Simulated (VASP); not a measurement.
# PbSe2 (P1) in VASP: notebook, part 2 of 2

VASP 6.6.1. The steps go on from the part before.

## 3. Single point, r2SCAN

Contents of POSCAR:

```
PbSe2
1.0
    0.0000000000      3.5363334643      3.5363334643
    3.5363334643      0.0000000000      3.5363334643
    3.5363334643      3.5363334643      0.0000000000
Pb Se
1 2
Direct
   -0.0084850595     -0.0019729474      0.0116807423
    0.2460599400      0.2290075323      0.2460579605
    0.7762029593      0.7761690258      0.7232944873
```

Contents of INCAR.step1:

```
PREC = Accurate
ENCUT = 520
ISMEAR = -1
SIGMA = 0.026
LREAL = False
LASPH = True
NELM = 60
NBANDS = 20
GGA = PE
ALGO = Normal
EDIFF = 1E-4
LWAVE = True
LCHARG = False
```

Contents of INCAR.step2:

```
PREC = Accurate
ENCUT = 520
EDIFF = 1E-7
ISMEAR = -1
SIGMA = 0.026
LREAL = False
LASPH = True
NELM = 60
ALGO = Normal
ISIF = 2
LWAVE = False
LCHARG = False
METAGGA = R2SCAN
LMIXTAU = True
NBANDS = 20
ISTART = 1
```

Contents of KPOINTS:

```
regular mesh
0
Gamma
  4 4 4
```

Potentials or basis: VASP PAW PBE potentials, release 64 (Pb_d, Se).

Command:

```console
$ cat potpaw_PBE.64/Pb_d/POTCAR potpaw_PBE.64/Se/POTCAR > POTCAR
$ cp INCAR.step1 INCAR
$ mpirun -np 1 vasp_std > vasp.out
$ cp INCAR.step2 INCAR
$ mpirun -np 1 vasp_std > vasp.out
```

OUTCAR:

```text
PREC = Accurate
   ENCUT = 520
   EDIFF = 1E-7
   ISMEAR = -1
   LREAL = False
   LASPH = True
   NELM = 60
   ISIF = 2
   METAGGA = R2SCAN
   ISTART = 1

 ion  position               nearest neighbor table
   1  0.992  0.998  0.012-   3 2.91   2 2.94   3 2.97   2 3.05   2 3.13   2 3.14   3 3.18   3 3.21

   2  0.246  0.229  0.246-   1 2.94   1 3.05   1 3.13   1 3.14
   3  0.776  0.776  0.723-   1 2.91   1 2.97   1 3.18   1 3.21

  LATTYP: Found a face centered cubic cell.
 ALAT       =     7.0726669286

  Lattice vectors:

 A1 = (   0.0000000000,   3.5363334643,   3.5363334643)
 A2 = (   3.5363334643,   0.0000000000,   3.5363334643)
 A3 = (   3.5363334643,   3.5363334643,   0.0000000000)

Analysis of symmetry for initial positions (statically):
=====================================================================
 Subroutine PRICEL returns:
 Original cell was already a primitive cell.

 Routine SETGRP: Setting up the symmetry group for a
 face centered cubic supercell.

 Subroutine GETGRP returns: Found  1 space group operations
 (whereof  1 operations were pure point group operations)
 out of a pool of 48 trial point group operations.

The static configuration has the point symmetry C_1 .

Analysis of symmetry for dynamics (positions and initial velocities):
=====================================================================
 Subroutine PRICEL returns:
 Original cell was already a primitive cell.

 Routine SETGRP: Setting up the symmetry group for a
 face centered cubic supercell.

 Subroutine GETGRP returns: Found  1 space group operations
 (whereof  1 operations were pure point group operations)
 out of a pool of 48 trial point group operations.

The dynamic configuration has the point symmetry C_1 .

 Subroutine INISYM returns: Found  1 space group operations
 (whereof  1 operations are pure point group operations),
 and found     1 'primitive' translations

----------------------------------------------------------------------------------------

                                     Primitive cell

  volume of cell :      88.4483

  direct lattice vectors                    reciprocal lattice vectors
     0.000000000  3.536333464  3.536333464    -0.141389381  0.141389381  0.141389381
     3.536333464  0.000000000  3.536333464     0.141389381 -0.141389381  0.141389381
     3.536333464  3.536333464  0.000000000     0.141389381  0.141389381 -0.141389381

  length of vectors
     5.001130746  5.001130746  5.001130746     0.244893592  0.244893592  0.244893592

  position of ions in fractional coordinates (direct lattice)
     0.991514940  0.998027053  0.011680742
     0.246059940  0.229007532  0.246057961
     0.776202959  0.776169026  0.723294487

  ion indices of the primitive-cell ions
   primitive index   ion index
                 1           1
                 2           2
                 3           3

----------------------------------------------------------------------------------------

 KPOINTS: regular mesh

Automatic generation of k-mesh.
 Grid dimensions read from file:
 generate k-points for:    4    4    4

 Generating k-lattice:

  Cartesian coordinates                     Fractional coordinates (reciprocal lattice)
    -0.035347345  0.035347345  0.035347345     0.250000000  0.000000000  0.000000000
     0.035347345 -0.035347345  0.035347345     0.000000000  0.250000000  0.000000000
     0.035347345  0.035347345 -0.035347345     0.000000000  0.000000000  0.250000000

  Length of vectors
     0.061223398  0.061223398  0.061223398

  Shift w.r.t. Gamma in fractional coordinates (k-lattice)
     0.000000000  0.000000000  0.000000000

 Subroutine IBZKPT returns following result:
 ===========================================

 Found     36 irreducible k-points:

 Following reciprocal coordinates:
            Coordinates               Weight
  0.000000  0.000000  0.000000      1.000000
  0.250000  0.000000  0.000000      2.000000
  0.000000  0.250000  0.000000      2.000000
  0.000000  0.000000  0.250000      2.000000
  0.250000  0.250000  0.250000      2.000000
  0.500000  0.000000  0.000000      1.000000
[... 16 lines left out ...]
  0.250000  0.500000  0.500000      2.000000
  0.500000  0.000000  0.250000      2.000000
 [... further k-points ...]
   k-points           NKPTS =     36   k-points in BZ     NKDIM =     36   number of bands    NBANDS=     20
   number of dos      NEDOS =    301   number of ions     NIONS =      3
   total plane-waves  NPLWV =  64000
   dimension x,y,z NGX =    40 NGY =   40 NGZ =   40
   dimension x,y,z NGXF=    80 NGYF=   80 NGZF=   80
   ions per type =               1   2
   NGX,Y,Z   is equivalent  to a cutoff of  13.30, 13.30, 13.30 a.u.
   NGXF,Y,Z  is equivalent  to a cutoff of  26.59, 26.59, 26.59 a.u.
 SYSTEM =  unknown system
   PREC   = accura    normal or accurate (medium, high low for compatibility)
   ISTART =      1    job   : 0-new  1-cont  2-samecut
   ICHARG =      0    charge: 1-file 2-atom 10-const
   ISPIN  =      1    spin polarized calculation?
   LNONCOLLINEAR =      F non collinear calculations
   LSORBIT =      F    spin-orbit coupling
   LASPH  =      T    aspherical Exc in radial PAW
   ENCUT  =  520.0 eV  38.22 Ry    6.18 a.u.   9.30  9.30  9.30*2*pi/ulx,y,z
   NELM   =     60;   NELMIN=  2; NELMDL=  0     # of ELM steps
   EDIFF  = 0.1E-06   stopping-criterion for ELM
   LREAL  =      F    real-space projection
   EDIFFG = 0.1E-05   stopping-criterion for IOM
   NSW    =      0    number of steps for IOM
   IBRION =     -1    ionic relax: 0-MD 1-quasi-New 2-CG
   NFREE  =      0    steps in history (QN), initial steepest desc. (CG)
   ISIF   =      2    stress and relaxation
   ISYM   =      2    0-nonsym 1-usesym 2-fastsym
   POTIM  = 0.5000    time-step for ionic-motion
   TEBEG  =    0.0;   TEEND  =   0.0 temperature during run
   PSTRESS=    0.0 pullay stress
   NELECT =      26.0000    total number of electrons
   NUPDOWN=      -1.0000    fix difference up-down
   EMIN   =  10.00;   EMAX   =-10.00  energy-range for DOS
   EFERMI =   0.00;   METHOD = LEGACY
   ISMEAR =    -1;   SIGMA  =   0.03  broadening in eV -4-tet -1-fermi 0-gaus
   EFERMI_NEDOS =   21; number of points for ismear=-14 and -15
   IALGO  =     38    algorithm
   IMIX   =      4    mixing-type and parameters
     AMIX     =   0.40;   BMIX     =  1.00
     AMIX_MAG =   1.60;   BMIX_MAG =  1.00
  volume/ion in A,a.u.               =      29.48       198.96
  Fermi-wavevector in a.u.,A,eV,Ry     =   1.088519  2.057003 16.121188  1.184874
  Thomas-Fermi vector in A             =   2.224702
   LORBIT       =      0    0 simple, 1 ext, 2 COOP (PROOUT), +10 PAW based schemes
   METAGGA = R2SCAN    functional components
   LHFCALC =     F    Hartree Fock is set to
   AEXX    =    0.0000 exact exchange contribution
   IVDW    =     0    specifies the selected vdW correction
   LEPSILON=     F    determine dielectric tensor
   LRPA    =     F    only Hartree local field effects (RPA)
 non-spin polarized calculation
  energy-cutoff  :      520.00
  volume of cell :       88.45
 maximum number of plane-waves:      2421
 NGX is ok and might be reduce to    40
   NGX = 19   NGY = 19   NGZ = 19

 number of electron      25.9999999 magnetization

 Free energy of the ion-electron system (eV)
  ---------------------------------------------------
  ext. energy  EPLUGINS =         0.00000000
  ---------------------------------------------------
  free energy    TOTEN  =       -84.49532105 eV

  energy without entropy =      -84.47977756  energy(sigma->0) =      -84.48754931

 E-fermi :   3.0723     XC(G=0):  -9.5879

 val. band max:        3.0606807408   @ k =   0.5000   0.2500   0.0000
 cond. band min:       3.0811701189   @ k =   0.5000   0.0000   0.2500
 fundamental gap:      0.0204893781
 Fermi energy:         3.0723159051

 k-point     1 :       0.0000    0.0000    0.0000
  band No.  band energies     occupation
      1     -13.8519      2.00000
      2     -13.8398      2.00000
      3     -13.8270      2.00000
      4     -13.7911      2.00000
      5     -13.7851      2.00000
      6     -10.8715      2.00000
[... 12 lines left out ...]
     19      10.3044      0.00000
[... 513 lines left out ...]
      4     -13.7921      2.00000
      5     -13.7837      2.00000
      6      -9.8199      2.00000
[... 12 lines left out ...]
     19      12.3749      0.00000
     20      12.9326      0.00000

 [... further k-points ...]

------------------------ aborting loop because EDIFF is reached ----------------------------------------

  FORCE on cell =-STRESS in cart. coord.  units (eV):
  Direction    XX          YY          ZZ          XY          YZ          ZX
  --------------------------------------------------------------------------------------
  -------------------------------------------------------------------------------------
  Total        0.4866817      0.5006033     -0.1098126      0.7940987      0.2467668      0.0908316
  in kB        8.8158867      9.0680663     -1.9891762     14.3845226      4.4700011      1.6453477
  external PRESSURE =       5.2982589 kB  Pullay stress =       0.0000000 kB

 VOLUME and BASIS-vectors are now :
 -----------------------------------------------------------------------------
  energy-cutoff  :      520.00
  volume of cell :       88.45
      direct lattice vectors                 reciprocal lattice vectors
     0.000000000  3.536333464  3.536333464    -0.141389381  0.141389381  0.141389381
     3.536333464  0.000000000  3.536333464     0.141389381 -0.141389381  0.141389381
     3.536333464  3.536333464  0.000000000     0.141389381  0.141389381 -0.141389381

 POSITION                                       TOTAL-FORCE (eV/Angst)
 -----------------------------------------------------------------------------------
      3.57066      3.54763      7.03568        -0.141304     -0.110618      0.105305
      1.67999      1.74029      1.68000         0.139634      0.206065      0.142877
      5.30260      5.30272      5.48970         0.001670     -0.095447     -0.248182
 -----------------------------------------------------------------------------------
    total drift:                               -0.000030     -0.000038      0.000064

  FREE ENERGIE OF THE ION-ELECTRON SYSTEM (eV)
  ---------------------------------------------------
  free  energy   TOTEN  =       -84.4953210500 eV

  energy  without entropy=      -84.4797775634  energy(sigma->0) =      -84.48754931
```

It took 2.2 min on 1 thread of Intel Xeon 6975P-C (Granite Rapids), shared host; peak memory 0.28 GiB.

What came out:

```yaml
Free_energy: -84.4953 eV
Pressure: 0.5 GPa
Largest_force: 0.287 eV/Å
Band_gap_on_the_k_mesh: zero (band 13 reaches 3.55 eV, above the bottom of band 14 at 2.50 eV)
```

Forces in eV/Å, atoms in the order of the input:
```
Pb  -0.141 -0.111  0.105
Se   0.140  0.206  0.143
Se   0.002 -0.095 -0.248
```

Levels at points of the mesh, in eV from the Fermi level:
```
           k point  band 11  band 12  band 13  band 14  band 15  band 16
(0.00, 0.00, 0.00)    -2.19    -1.62    -0.87    -0.57     2.17     2.74
(0.50, 0.00, 0.00)    -2.03    -1.97    -1.35     0.42     4.33     5.15
(0.00, 0.50, 0.00)    -2.16    -1.96    -1.47     0.35     4.47     5.15
(0.00, 0.00, 0.50)    -2.11    -1.73    -1.07     0.68     4.23     4.96
(0.50, 0.50, 0.50)    -2.33    -1.47    -1.03     0.84     4.35     4.82
(0.50, 0.50, 0.00)    -1.42     0.24     0.42     0.74     3.31     5.73
(0.00, 0.50, 0.50)    -1.40     0.37     0.42     0.65     3.23     5.80
(0.50, 0.00, 0.50)    -1.39     0.37     0.42     0.65     3.23     5.81
```

Caveat: the k points lie up to 0.38 Å⁻¹ apart; the PAW data sets were made with another functional, which shifts forces and pressure a little; spin-orbit coupling is left out, which moves the levels of the heavy elements.
